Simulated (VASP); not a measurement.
# Zr2C (P1) in VASP: relaxation of cell and atoms with PBE

Aim: the relaxation of cell and atoms of Zr2C with PBE.

Program: VASP 6.6.1. These are calculated values, not measurements. Logs are shortened: lines on timing, memory, paths and dates and some standing lists are left out, and cuts for length are marked.

### Step 1. The cell of the first run

The typed cell holds 6 atoms: a = 3.276 Å, b = 5.883 Å, c = 5.820 Å, α = 99.52°, β = 88.75°, γ = 107.64°.

### Step 2. Relaxation of cell and atoms, PBE

INCAR

```
SYSTEM = Zr2C
PREC     = Accurate       ! precision mode
ENCUT    = 600            ! plane-wave cutoff, eV
EDIFF    = 1E-6           ! SCF threshold, eV
ISMEAR   = 0              ! smearing method
SIGMA    = 0.2            ! smearing width, eV
LREAL    = .FALSE.        ! projectors in reciprocal space
LASPH    = .TRUE.         ! aspherical terms in the spheres
NELM     = 100            ! most SCF steps
ALGO     = Normal         ! electronic algorithm
ISIF     = 3              ! what is computed and relaxed
LWAVE    = .FALSE.        ! write WAVECAR
LCHARG   = .FALSE.        ! write CHGCAR
GGA      = PE             ! functional
IBRION   = 2              ! ionic algorithm
NSW      = 80             ! ionic steps
EDIFFG   = -0.025         ! ionic threshold
```

KPOINTS

```
regular mesh
0
G
  6 6 4
  0 0 0
```

POSCAR

```
Zr2C
1.0
    3.2758697603     -0.0362561451     -0.0375592218
   -1.7090152595      0.9717700674      5.5448512071
    0.0627974854     -5.8196065724      0.0174859524
Zr C
4 2
Direct
    0.3542115303      0.7480350235      0.1344088379
    0.8797467979      0.7394663633      0.6319696435
    0.1913776071      0.2274268252      0.3586841468
    0.5874547077      0.2736015955      0.8633769499
   -0.0530578262     -0.0114117821     -0.0235397346
    0.5402671833      0.0228819746      0.5351001564
```

Potentials or basis: VASP PAW PBE potentials, release 64 (Zr_sv, C).

Launch:

```bash
$ cat potpaw_PBE.64/Zr_sv/POTCAR potpaw_PBE.64/C/POTCAR > POTCAR
$ mpirun -np 1 vasp_std > vasp.out
```

OUTCAR:

```text
SYSTEM = Zr2C
   PREC = Accurate
   ENCUT = 600
   EDIFF = 1E-6
   ISMEAR = 0
   LREAL = .FALSE.
   LASPH = .TRUE.
   NELM = 100
   ISIF = 3
   GGA = PE
   IBRION = 2
   NSW = 80
   EDIFFG = -0.025

 ion  position               nearest neighbor table
   1  0.354  0.748  0.134-   5 2.30   5 2.50   6 2.58   3 3.10   2 3.26   4 3.26   4 3.32   2 3.33
                             2 3.36   3 3.38   3 3.42   2 3.42   4 3.57
   2  0.880  0.739  0.632-   5 2.25   6 2.41   6 2.42   4 3.13   1 3.26   1 3.33   3 3.34   1 3.36
                             4 3.37   3 3.39   1 3.42   3 3.59   4 3.60
   3  0.191  0.227  0.359-   6 2.26   6 2.41   5 2.43   1 3.10   4 3.15   4 3.17   2 3.34   1 3.38
                             2 3.39   1 3.42   4 3.52   2 3.59   4 3.62
   4  0.587  0.274  0.863-   6 2.19   5 2.41   5 2.50   2 3.13   3 3.15   3 3.17   1 3.26   1 3.32
                             2 3.37   3 3.52   1 3.57   2 3.60   3 3.62
   5  0.947  0.989  0.976-   2 2.25   1 2.30   4 2.41   3 2.43   4 2.50   1 2.50
   6  0.540  0.023  0.535-   4 2.19   3 2.26   2 2.41   3 2.41   2 2.42   1 2.58

  LATTYP: Found a triclinic cell.
 ALAT       =     5.8830642636
 B/A-ratio  =     0.5569012233
 C/A-ratio  =     0.9892755516
 COS(alpha) =     0.0218197257
 COS(beta)  =     0.1654732940
 COS(gamma) =     0.3030934273

  Lattice vectors:

 A1 = (   1.7090152595,  -0.9717700674,  -5.5448512071)
 A2 = (   3.2758697603,  -0.0362561451,  -0.0375592218)
 A3 = (   0.0627974854,  -5.8196065724,   0.0174859524)

Analysis of symmetry for initial positions (statically):
=====================================================================
 Subroutine PRICEL returns:
 Original cell was already a primitive cell.

 Routine SETGRP: Setting up the symmetry group for a
 triclinic supercell.

 Subroutine GETGRP returns: Found  1 space group operations
 (whereof  1 operations were pure point group operations)
 out of a pool of  2 trial point group operations.

The static configuration has the point symmetry C_1 .

Analysis of symmetry for dynamics (positions and initial velocities):
=====================================================================
 Subroutine PRICEL returns:
 Original cell was already a primitive cell.

 Routine SETGRP: Setting up the symmetry group for a
 triclinic supercell.

 Subroutine GETGRP returns: Found  1 space group operations
 (whereof  1 operations were pure point group operations)
 out of a pool of  2 trial point group operations.

The dynamic configuration has the point symmetry C_1 .

 Subroutine INISYM returns: Found  1 space group operations
 (whereof  1 operations are pure point group operations),
 and found     1 'primitive' translations

----------------------------------------------------------------------------------------

                                     Primitive cell

  volume of cell :     105.3793

  direct lattice vectors                    reciprocal lattice vectors
     3.275869760 -0.036256145 -0.037559222     0.306377628  0.003587865  0.093801879
    -1.709015260  0.971770067  5.544851207     0.002080237  0.000565959  0.180889466
     0.062797485 -5.819606572  0.017485952    -0.001561370 -0.171760769  0.029620915

  length of vectors
     3.276285685  5.883064264  5.819971644     0.320435511  0.180902313  0.174303179

  position of ions in fractional coordinates (direct lattice)
     0.354211530  0.748035024  0.134408838
     0.879746798  0.739466363  0.631969643
     0.191377607  0.227426825  0.358684147
     0.587454708  0.273601595  0.863376950
     0.946942174  0.988588218  0.976460265
     0.540267183  0.022881975  0.535100156

  ion indices of the primitive-cell ions
   primitive index   ion index
                 1           1
                 2           2
                 3           3
                 4           4
                 5           5
                 6           6

----------------------------------------------------------------------------------------

 KPOINTS: regular mesh

Automatic generation of k-mesh.
 Grid dimensions read from file:
 generate k-points for:    6    6    4

 Generating k-lattice:

  Cartesian coordinates                     Fractional coordinates (reciprocal lattice)
     0.051062938  0.000597977  0.015633647     0.166666667  0.000000000 -0.000000000
     0.000346706  0.000094326  0.030148244     0.000000000  0.166666667  0.000000000
    -0.000390343 -0.042940192  0.007405229     0.000000000  0.000000000  0.250000000

  Length of vectors
     0.053405918  0.030150385  0.043575795

  Shift w.r.t. Gamma in fractional coordinates (k-lattice)
     0.000000000  0.000000000  0.000000000

 Subroutine IBZKPT returns following result:
 ===========================================

 Found     76 irreducible k-points:

 Following reciprocal coordinates:
            Coordinates               Weight
  0.000000  0.000000  0.000000      1.000000
  0.166667  0.000000 -0.000000      2.000000
  0.333333 -0.000000  0.000000      2.000000
  0.500000  0.000000  0.000000      1.000000
  0.000000  0.166667  0.000000      2.000000
  0.166667  0.166667 -0.000000      2.000000
[... 16 lines left out ...]
  0.333333 -0.000000  0.250000      2.000000
  0.500000 -0.000000  0.250000      2.000000
 [... further k-points ...]
   k-points           NKPTS =     76   k-points in BZ     NKDIM =     76   number of bands    NBANDS=     33
   number of dos      NEDOS =    301   number of ions     NIONS =      6
   total plane-waves  NPLWV =  64512
   dimension x,y,z NGX =    28 NGY =   48 NGZ =   48
   dimension x,y,z NGXF=    56 NGYF=   96 NGZF=   96
   ions per type =               4   2
   NGX,Y,Z   is equivalent  to a cutoff of  14.21, 13.56, 13.71 a.u.
   NGXF,Y,Z  is equivalent  to a cutoff of  28.42, 27.13, 27.42 a.u.
 SYSTEM =  Zr2C
   PREC   = accura    normal or accurate (medium, high low for compatibility)
   ISTART =      0    job   : 0-new  1-cont  2-samecut
   ICHARG =      2    charge: 1-file 2-atom 10-const
   ISPIN  =      1    spin polarized calculation?
   LNONCOLLINEAR =      F non collinear calculations
   LSORBIT =      F    spin-orbit coupling
   LASPH  =      T    aspherical Exc in radial PAW
   ENCUT  =  600.0 eV  44.10 Ry    6.64 a.u.   6.54 11.75 11.62*2*pi/ulx,y,z
   NELM   =    100;   NELMIN=  2; NELMDL= -5     # of ELM steps
   EDIFF  = 0.1E-05   stopping-criterion for ELM
   LREAL  =      F    real-space projection
   EDIFFG = -.3E-01   stopping-criterion for IOM
   NSW    =     80    number of steps for IOM
   IBRION =      2    ionic relax: 0-MD 1-quasi-New 2-CG
   NFREE  =      1    steps in history (QN), initial steepest desc. (CG)
   ISIF   =      3    stress and relaxation
   ISYM   =      2    0-nonsym 1-usesym 2-fastsym
   POTIM  = 0.5000    time-step for ionic-motion
   TEBEG  =    0.0;   TEEND  =   0.0 temperature during run
   PSTRESS=    0.0 pullay stress
   NELECT =      56.0000    total number of electrons
   NUPDOWN=      -1.0000    fix difference up-down
   EMIN   =  10.00;   EMAX   =-10.00  energy-range for DOS
   EFERMI =   0.00;   METHOD = LEGACY
   ISMEAR =     0;   SIGMA  =   0.20  broadening in eV -4-tet -1-fermi 0-gaus
   EFERMI_NEDOS =   21; number of points for ismear=-14 and -15
   IALGO  =     38    algorithm
   IMIX   =      4    mixing-type and parameters
     AMIX     =   0.40;   BMIX     =  1.00
     AMIX_MAG =   1.60;   BMIX_MAG =  1.00
  volume/ion in A,a.u.               =      17.56       118.52
  Fermi-wavevector in a.u.,A,eV,Ry     =   1.326027  2.505828 23.923783  1.758348
  Thomas-Fermi vector in A             =   2.455445
   LORBIT       =      0    0 simple, 1 ext, 2 COOP (PROOUT), +10 PAW based schemes
   GGA     = PE    functional components
   LHFCALC =     F    Hartree Fock is set to
   AEXX    =    0.0000 exact exchange contribution
   IVDW    =     0    specifies the selected vdW correction
   LEPSILON=     F    determine dielectric tensor
   LRPA    =     F    only Hartree local field effects (RPA)
 conjugate gradient relaxation of ions
 non-spin polarized calculation
 Gauss-broadening in eV      SIGMA  =   0.20
  energy-cutoff  :      600.00
  volume of cell :      105.38
 maximum number of plane-waves:      3542
 NGX is ok and might be reduce to    28
   NGX = 13   NGY = 23   NGZ = 23

--------------------------------------- Ionic step        1  -------------------------------------------

 number of electron      56.0000000 magnetization

 Free energy of the ion-electron system (eV)
  ---------------------------------------------------
  ext. energy  EPLUGINS =         0.00000000
  ---------------------------------------------------
  free energy    TOTEN  =       -54.75478910 eV

  energy without entropy =      -54.68103451  energy(sigma->0) =      -54.71791181

------------------------ aborting loop because EDIFF is reached ----------------------------------------

  FORCE on cell =-STRESS in cart. coord.  units (eV):
  Direction    XX          YY          ZZ          XY          YZ          ZX
  --------------------------------------------------------------------------------------
  -------------------------------------------------------------------------------------
  Total       -1.1145263     -1.3685701     -8.2526449      0.5517469     -1.5501521     -0.5715667
  in kB      -16.9451654    -20.8076259   -125.4725245      8.3887142    -23.5683832     -8.6900528
  external PRESSURE =     -54.4084386 kB  Pullay stress =       0.0000000 kB
[... 101 lines left out ...]
  FREE ENERGIE OF THE ION-ELECTRON SYSTEM (eV)
  ---------------------------------------------------
  free  energy   TOTEN  =       -55.7199826227 eV

  energy  without entropy=      -55.6547979458  energy(sigma->0) =      -55.68739028

[... ionic steps 4 to 15 ...]

--------------------------------------- Ionic step       16  -------------------------------------------

 number of electron      56.0000000 magnetization

------------------------ aborting loop because EDIFF is reached ----------------------------------------
[... 75 lines left out ...]
--------------------------------------- Ionic step       18  -------------------------------------------

 number of electron      56.0000000 magnetization

 Free energy of the ion-electron system (eV)
  ---------------------------------------------------
  ext. energy  EPLUGINS =         0.00000000
  ---------------------------------------------------
  free energy    TOTEN  =       -56.39975523 eV

  energy without entropy =      -56.33682016  energy(sigma->0) =      -56.36828770

 E-fermi :   8.7804     XC(G=0): -11.3274

 val. band max:        8.7800164798   @ k =   0.1667   0.3333   0.0000
 cond. band min:       8.7821624147   @ k =   0.1667   0.5000   0.0000
 fundamental gap:      0.0021459349
 Fermi energy:         8.7804155974

 k-point     1 :       0.0000    0.0000    0.0000
  band No.  band energies     occupation
      1     -39.7920      2.00000
      2     -39.6823      2.00000
      3     -39.6762      2.00000
      4     -39.6623      2.00000
      5     -18.3178      2.00000
      6     -18.1753      2.00000
[... 853 lines left out ...]
     32      10.8362      0.00000
     33      12.1395      0.00000

 [... further k-points ...]
[... 5 lines left out ...]
  --------------------------------------------------------------------------------------
  -------------------------------------------------------------------------------------
  Total        0.0735209      0.0451714      0.0208511     -0.0001144      0.0209992     -0.0393704
  in kB        1.1354356      0.6976145      0.3220179     -0.0017669      0.3243055     -0.6080260
  external PRESSURE =       0.7183560 kB  Pullay stress =       0.0000000 kB
[... 21 lines left out ...]
  FREE ENERGIE OF THE ION-ELECTRON SYSTEM (eV)
  ---------------------------------------------------
  free  energy   TOTEN  =       -56.3997552320 eV

  energy  without entropy=      -56.3368201648  energy(sigma->0) =      -56.36828770

 reached required accuracy - stopping structural energy minimisation
```

Wall time 28 min (1 thread of Intel Xeon 6975P-C (Granite Rapids), shared host); peak memory 0.47 GiB.

Results:

- Free energy: -56.3998 eV
- Relaxed volume: 17.29 Å³/atom
- Relaxed cell: a = 3.335 Å, b = 5.720 Å, c = 5.775 Å, α = 99.59°, β = 89.97°, γ = 107.01°
- Space group after relaxing (to 0.1 Å): R-3m (No. 166)
- Energy gained by relaxing: 274.2 meV/atom
- Ionic steps: 18
- Pressure after relaxing: 0.1 GPa
- Largest force after relaxing: 0.023 eV/Å
- Band gap on the k mesh: zero (bands 28 and 29 overlap by 0.79 eV)

Forces in eV/Å, atoms in the order of the input:
```
Zr   0.005 -0.017  0.002
Zr   0.016  0.003 -0.006
Zr  -0.023 -0.002  0.001
Zr  -0.014  0.000 -0.005
C    0.001  0.000 -0.001
C    0.014  0.016  0.009
```

The path:
```csv
step,energy change (eV),largest force (eV/Å),pressure (GPa),volume (Å³)
1,0.0000,3.0751,-5.44,105.38
2,-0.9253,2.0315,12.74,96.41
3,-0.9652,1.8233,9.04,97.76
4,-1.4403,0.8080,-2.19,105.95
5,-1.4559,0.7382,-0.78,104.65
6,-1.5958,0.4351,-0.87,104.52
7,-1.6105,0.4745,-0.78,104.44
8,-1.6285,0.2164,1.42,103.12
9,-1.6288,0.2040,1.15,103.27
10,-1.6365,0.1028,-0.79,104.39
11,-1.6375,0.0934,-0.31,104.10
12,-1.6416,0.1175,-0.09,103.94
13,-1.6418,0.1346,-0.02,103.89
14,-1.6434,0.0662,0.02,103.81
15,-1.6439,0.0554,0.07,103.73
16,-1.6445,0.0431,-0.09,103.83
17,-1.6447,0.0436,-0.21,103.89
18,-1.6450,0.0232,0.07,103.74
```

Final structure:
```xyz
6
Lattice="3.3355 -0.0006 0.0003 -1.6740 0.9572 5.3852 0.0016 -5.7745 0.0052" Properties=species:S:1:pos:R:3 pbc="T T T"
Zr   -0.0062   -0.0040    4.1287
Zr    1.6609   -2.8936    4.1316
Zr    0.0020   -1.9251    1.2588
Zr    1.6701   -4.8124    1.2630
C     0.0019   -5.7744    0.0060
C    -0.0066   -1.9314    5.3866
```

Levels at points of the mesh, in eV from the Fermi level:
| k point | band 26 | band 27 | band 28 | band 29 | band 30 | band 31 |
| --- | --- | --- | --- | --- | --- | --- |
| (0.00, 0.00, 0.00) | -1.44 | -0.78 | 0.21 | 0.78 | 0.79 | 1.12 |
| (0.50, 0.00, 0.00) | -0.86 | -0.65 | -0.65 | 0.31 | 0.31 | 1.02 |
| (0.00, 0.50, 0.00) | -1.09 | -0.62 | 0.01 | 1.08 | 1.14 | 1.15 |
| (0.50, 0.50, 0.00) | -0.86 | -0.66 | -0.66 | 0.31 | 0.31 | 1.04 |
| (0.00, 0.00, 0.50) | -1.33 | -0.45 | -0.44 | 0.73 | 0.74 | 1.61 |
| (0.50, 0.00, 0.50) | -1.44 | -0.79 | -0.63 | 0.23 | 1.09 | 2.61 |
| (0.00, 0.50, 0.50) | -1.35 | -0.69 | -0.69 | 0.18 | 0.19 | 1.96 |
| (0.50, 0.50, 0.50) | -1.44 | -0.79 | -0.63 | 0.21 | 1.11 | 2.62 |
